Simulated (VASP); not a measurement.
# H23C4N5O8 in VASP: notebook

Runs on H23C4N5O8. Level: PBE+D3(BJ). Tasks: single point.

Everything below comes from runs of VASP 6.6.1. Logs are shortened: lines on timing, memory, paths and dates and some standing lists are left out, and cuts for length are marked.

### 1 The cell of the first run

The cell holds a disordered packing, 40 atoms: a = 7.646 Å, b = 7.646 Å, c = 7.646 Å, α = 90.00°, β = 90.00°, γ = 90.00°.

### 2 Single point, PBE+D3(BJ)

Input file INCAR:

```
SYSTEM = H23C4N5O8
PREC     = Accurate       ! precision mode
ENCUT    = 520            ! plane-wave cutoff, eV
EDIFF    = 1E-6           ! SCF threshold, eV
ISMEAR   = -1             ! smearing method
SIGMA    = 0.05           ! smearing width, eV
LREAL    = Auto         
LASPH    = .True.         ! aspherical terms in the spheres
NELM     = 80             ! most SCF steps
ALGO     = Normal         ! electronic algorithm
ISIF     = 2              ! what is computed and relaxed
LWAVE    = .False.        ! write WAVECAR
LCHARG   = .False.        ! write CHGCAR
GGA      = PE             ! functional
IVDW     = 12             ! dispersion correction
NBANDS   = 82             ! bands
```

Input file KPOINTS:

```
regular mesh
0
Gamma
  1 1 1
  0 0 0
```

Input file POSCAR:

```
H23C4N5O8
1.0
    7.6460270000      0.0000000000      0.0000000000
    0.0000000000      7.6460270000      0.0000000000
    0.0000000000      0.0000000000      7.6460270000
O C H N
8 4 23 5
Direct
    0.7231468055      0.8124219284      0.1431593166
    0.9359632133      0.6932881613     -0.0183101629
    0.2499206451      0.7362778081      0.9265073220
    0.2864494201      0.5207410332      1.1200065080
   -0.1418383691      0.2501168254      0.3687274450
   -0.0289954508      0.1230181374      0.6150122148
    0.5127107189      0.1934991859      0.4301318842
    0.5815176954     -0.0249279789      0.6163200836
    0.8412604350      0.8216816394      0.0330367654
    0.3451988856      0.6356634629      1.0282333557
   -0.0677476028      0.2554267726      0.5231998265
    0.4700218820      0.0678522323      0.5501419234
    0.8197983083      0.8847339932      0.3529414688
    0.8619770765      0.9352046494     -0.0515954233
    0.0816764053      0.7211196089      0.9417570720
    0.4870110974      0.6615723434      1.0269647230
   -0.1997377200      0.2924002230      0.0707818583
   -0.0535703052      0.3843957130      0.5839110953
    0.6368536235      0.2186756599      0.4619523316
    0.3281573554      0.0450822368      0.5436418155
    1.0110348813      0.7860029791      0.4286147564
    0.9228714468      0.9388797607      0.5526137954
    0.8279463308      0.7505989712      0.5341728456
    0.9054637134      0.2780529025     -0.1210955703
    0.9324450463      0.4572701614      0.0057415439
    1.0270955099      0.2322905739      0.0518569971
    0.3442702988      0.6900184893      0.4640449216
    0.2199312139      0.6509655276      0.6284832633
    0.2004570478      0.5186092071      0.4473826734
    0.5108797026      0.6688179364      0.6907901319
    0.6161762181      0.5823678101      0.5208325840
    0.5455643827      0.4415626573      0.6511224718
    0.2676553457      0.1585006174      0.1382286513
    0.1194607343      0.0294270475      0.2379667244
    0.1935253433     -0.0193172219      0.0381112962
    0.8883698684      0.8363690058      0.4579894892
    0.9143049063      0.3173282020      0.0075725602
    0.2270721775      0.6395085971      0.4990565689
    0.5977875830      0.5735920106      0.6515017538
    0.1594161255      0.0840567265      0.1180351573
```

Potentials or basis: VASP PAW PBE potentials, release 64 (O, C, H, N).

On the command line:

```bash
$ cat potpaw_PBE.64/O/POTCAR potpaw_PBE.64/C/POTCAR potpaw_PBE.64/H/POTCAR potpaw_PBE.64/N/POTCAR > POTCAR
$ mpirun -np 1 vasp_gam > vasp.out
```

OUTCAR:

```text
SYSTEM = H23C4N5O8
   PREC = Accurate
   ENCUT = 520
   EDIFF = 1E-6
   ISMEAR = -1
   LREAL = Auto
   LASPH = .True.
   NELM = 80
   ISIF = 2
   GGA = PE
   IVDW = 12
 IVDW          = 12

 ion  position               nearest neighbor table
   1  0.723  0.812  0.143-   9 1.24
   2  0.936  0.693  0.982-  15 1.17   9 1.28
   3  0.250  0.736  0.927-  15 1.30  10 1.31
   4  0.286  0.521  0.120-  10 1.21
   5  0.858  0.250  0.369-  11 1.31
   6  0.971  0.123  0.615-  11 1.27
   7  0.513  0.193  0.430-  19 1.00  12 1.37
   8  0.582  0.975  0.616-  12 1.22
   9  0.841  0.822  0.033-  14 1.09   1 1.24   2 1.28
  10  0.345  0.636  0.028-  16 1.10   4 1.21   3 1.31
  11  0.932  0.255  0.523-  18 1.10   6 1.27   5 1.31
  12  0.470  0.068  0.550-  20 1.10   8 1.22   7 1.37
  13  0.820  0.885  0.353-  36 1.03
  14  0.862  0.935  0.948-   9 1.09
  15  0.082  0.721  0.942-   2 1.17   3 1.30
  16  0.487  0.662  0.027-  10 1.10
  17  0.800  0.292  0.071-  37 1.02
  18  0.946  0.384  0.584-  11 1.10
  19  0.637  0.219  0.462-   7 1.00
  20  0.328  0.045  0.544-  12 1.10
  21  0.011  0.786  0.429-  36 1.04
[... 12 lines left out ...]
  34  0.119  0.029  0.238-  40 1.05
  35  0.194  0.981  0.038-  40 1.03
  36  0.888  0.836  0.458-  23 0.99  13 1.03  21 1.04  22 1.10
  37  0.914  0.317  0.008-  17 1.02  24 1.03  25 1.08  26 1.13
  38  0.227  0.640  0.499-  28 0.99  27 1.01  29 1.03
  39  0.598  0.574  0.652-  31 1.01  30 1.03  32 1.09
  40  0.159  0.084  0.118-  33 1.02  35 1.03  34 1.05

  LATTYP: Found a simple cubic cell.
 ALAT       =     7.6460270000

  Lattice vectors:

 A1 = (   7.6460270000,   0.0000000000,   0.0000000000)
 A2 = (   0.0000000000,   7.6460270000,   0.0000000000)
 A3 = (   0.0000000000,   0.0000000000,   7.6460270000)

Analysis of symmetry for initial positions (statically):
=====================================================================
 Subroutine PRICEL returns:
 Original cell was already a primitive cell.

 Routine SETGRP: Setting up the symmetry group for a
 simple cubic supercell.

 Subroutine GETGRP returns: Found  1 space group operations
 (whereof  1 operations were pure point group operations)
 out of a pool of 48 trial point group operations.

The static configuration has the point symmetry C_1 .

Analysis of symmetry for dynamics (positions and initial velocities):
=====================================================================
 Subroutine PRICEL returns:
 Original cell was already a primitive cell.

 Routine SETGRP: Setting up the symmetry group for a
 simple cubic supercell.

 Subroutine GETGRP returns: Found  1 space group operations
 (whereof  1 operations were pure point group operations)
 out of a pool of 48 trial point group operations.

The dynamic configuration has the point symmetry C_1 .

 Subroutine INISYM returns: Found  1 space group operations
 (whereof  1 operations are pure point group operations),
 and found     1 'primitive' translations

----------------------------------------------------------------------------------------

                                     Primitive cell

  volume of cell :     447.0000

  direct lattice vectors                    reciprocal lattice vectors
     7.646027000  0.000000000  0.000000000     0.130786878  0.000000000  0.000000000
     0.000000000  7.646027000  0.000000000     0.000000000  0.130786878  0.000000000
     0.000000000  0.000000000  7.646027000     0.000000000  0.000000000  0.130786878

  length of vectors
     7.646027000  7.646027000  7.646027000     0.130786878  0.130786878  0.130786878

  position of ions in fractional coordinates (direct lattice)
     0.723146806  0.812421928  0.143159317
     0.935963213  0.693288161  0.981689837
     0.249920645  0.736277808  0.926507322
     0.286449420  0.520741033  0.120006508
     0.858161631  0.250116825  0.368727445
     0.971004549  0.123018137  0.615012215
[... 32 lines left out ...]
     0.597787583  0.573592011  0.651501754
     0.159416126  0.084056727  0.118035157

  ion indices of the primitive-cell ions
[... 48 lines left out ...]
   TEBEG  =    0.0;   TEEND  =   0.0 temperature during run
   PSTRESS=    0.0 pullay stress
   NELECT =     112.0000    total number of electrons
   NUPDOWN=      -1.0000    fix difference up-down
   EMIN   =  10.00;   EMAX   =-10.00  energy-range for DOS
   EFERMI =   0.00;   METHOD = LEGACY
   ISMEAR =    -1;   SIGMA  =   0.05  broadening in eV -4-tet -1-fermi 0-gaus
   EFERMI_NEDOS =   21; number of points for ismear=-14 and -15
   IALGO  =     38    algorithm
   IMIX   =      4    mixing-type and parameters
     AMIX     =   0.40;   BMIX     =  1.00
     AMIX_MAG =   1.60;   BMIX_MAG =  1.00
  volume/ion in A,a.u.               =      11.17        75.41
  Fermi-wavevector in a.u.,A,eV,Ry     =   1.032076  1.950341 14.492665  1.065181
  Thomas-Fermi vector in A             =   2.166256
   LORBIT       =      0    0 simple, 1 ext, 2 COOP (PROOUT), +10 PAW based schemes
   GGA     = PE    functional components
   LHFCALC =     F    Hartree Fock is set to
   AEXX    =    0.0000 exact exchange contribution
   IVDW    =    12    specifies the selected vdW correction
   LEPSILON=     F    determine dielectric tensor
   LRPA    =     F    only Hartree local field effects (RPA)
 non-spin polarized calculation
  energy-cutoff  :      520.00
  volume of cell :      447.00
 maximum number of plane-waves:      6027
 NGX is ok and might be reduce to    60

 number of electron     112.0000001 magnetization

 Free energy of the ion-electron system (eV)
  ---------------------------------------------------
  ext. energy  EPLUGINS =         0.00000000
  ---------------------------------------------------
  free energy    TOTEN  =      -219.28941831 eV

  energy without entropy =     -219.28941831  energy(sigma->0) =     -219.28941831

 E-fermi :  -0.8908     XC(G=0):  -6.7737

 val. band max:       -2.1831648356   @ k =   0.0000   0.0000   0.0000
 cond. band min:       1.4397798583   @ k =   0.0000   0.0000   0.0000
 fundamental gap:      3.6229446939
 Fermi energy:        -0.8908110257

 k-point     1 :       0.0000    0.0000    0.0000
  band No.  band energies     occupation
      1     -24.3876      2.00000
      2     -23.8124      2.00000
      3     -22.9182      2.00000
      4     -22.7524      2.00000
      5     -22.1553      2.00000
      6     -21.5953      2.00000
[... 60 lines left out ...]
     67       4.9667      0.00000
     68       5.1985      0.00000
 [bands above 68 left out]

------------------------ aborting loop because EDIFF is reached ----------------------------------------

 Edisp (eV)   -1.67103

 E8    (eV) :    -0.3674

  FORCE on cell =-STRESS in cart. coord.  units (eV):
  Direction    XX          YY          ZZ          XY          YZ          ZX
  --------------------------------------------------------------------------------------
  -------------------------------------------------------------------------------------
  Total       1.50431    -0.70333    -1.35467     1.22167    -2.43468    -1.74721
  in kB       5.39188    -2.52095    -4.85553     4.37880    -8.72659    -6.26250
  external pressure =       -0.66 kB  Pullay stress =        0.00 kB

 VOLUME and BASIS-vectors are now :
 -----------------------------------------------------------------------------
  energy-cutoff  :      520.00
  volume of cell :      447.00
      direct lattice vectors                 reciprocal lattice vectors
     7.646027000  0.000000000  0.000000000     0.130786878  0.000000000  0.000000000
     0.000000000  7.646027000  0.000000000     0.000000000  0.130786878  0.000000000
     0.000000000  0.000000000  7.646027000     0.000000000  0.000000000  0.130786878

 POSITION                                       TOTAL-FORCE (eV/Angst)
 -----------------------------------------------------------------------------------
      5.52920      6.21180      1.09460         0.173975      0.304803      0.086585
      7.15640      5.30090      7.50603         1.007666     -1.488316     -0.037038
      1.91090      5.62960      7.08410        -0.345166      0.660106     -0.668706
      2.19020      3.98160      0.91757        -0.593923     -1.746406      1.336938
      6.56153      1.91240      2.81930         1.031818      0.290207      2.193968
      7.42433      0.94060      4.70240         0.655241      0.505753      0.830711
[... 32 lines left out ...]
      4.57070      4.38570      4.98140         0.065197     -2.212446      0.088609
      1.21890      0.64270      0.90250        -0.412581     -0.644705      0.614931
 -----------------------------------------------------------------------------------
    total drift:                               -0.005192     -0.015046      0.004486

  FREE ENERGIE OF THE ION-ELECTRON SYSTEM (eV)
  ---------------------------------------------------
  free  energy   TOTEN  =      -220.9604435621 eV

  energy  without entropy=     -220.9604435621  energy(sigma->0) =     -220.96044356
```

Run time: 64 s. Hardware: 1 thread of Intel Xeon Platinum 8488C (Sapphire Rapids), shared host; peak memory 0.5 GiB.

What came out:

```yaml
Free_energy: -220.9604 eV
Pressure: -0.1 GPa
Largest_force: 2.960 eV/Å
Band_gap_on_the_k_mesh: 3.62 eV
Dispersion_energy_per_atom: -0.042 eV
```

Forces in eV/Å, atoms in the order of the input:
```
O    0.174  0.305  0.087
O    1.008 -1.488 -0.037
O   -0.345  0.660 -0.669
O   -0.594 -1.746  1.337
O    1.032  0.290  2.194
O    0.655  0.506  0.831
O   -0.396  0.193  1.744
O   -0.472  0.130  0.982
C   -1.291  0.191 -0.553
C    0.006  0.855 -0.822
C   -1.674 -0.923 -2.259
C    0.392 -0.428 -2.265
H   -0.266 -0.289  0.090
H    0.046  1.025  0.150
H    0.680 -0.253  0.181
H    0.138  0.257 -0.223
H   -0.037 -0.268  0.395
H    0.285  0.665  0.162
H    0.391  0.037 -1.307
H   -0.263 -0.041  0.601
H    0.105 -0.565 -0.262
H   -0.469  0.391 -1.203
H   -1.187 -1.337  0.352
H   -0.353  0.064 -0.037
H    0.033 -1.037  0.343
H   -0.699  0.252  0.548
H    0.094 -0.444 -0.450
H   -0.181 -0.422  1.189
H    0.504  0.425  0.253
H    0.110 -0.681 -0.120
H    0.020  0.576 -0.584
H    0.224  2.283  0.672
H    0.315  0.054  0.259
H    0.425  0.729 -1.019
H    0.130  0.194  0.103
N    1.818  1.167  1.070
N    0.855  0.818 -1.221
N   -0.866  0.712 -1.217
N    0.065 -2.212  0.089
N   -0.413 -0.645  0.615
```

Caveat: the k points lie up to 0.82 Å⁻¹ apart; the atoms stand as in a frame of molecular dynamics.

[end of part 1 of 2]
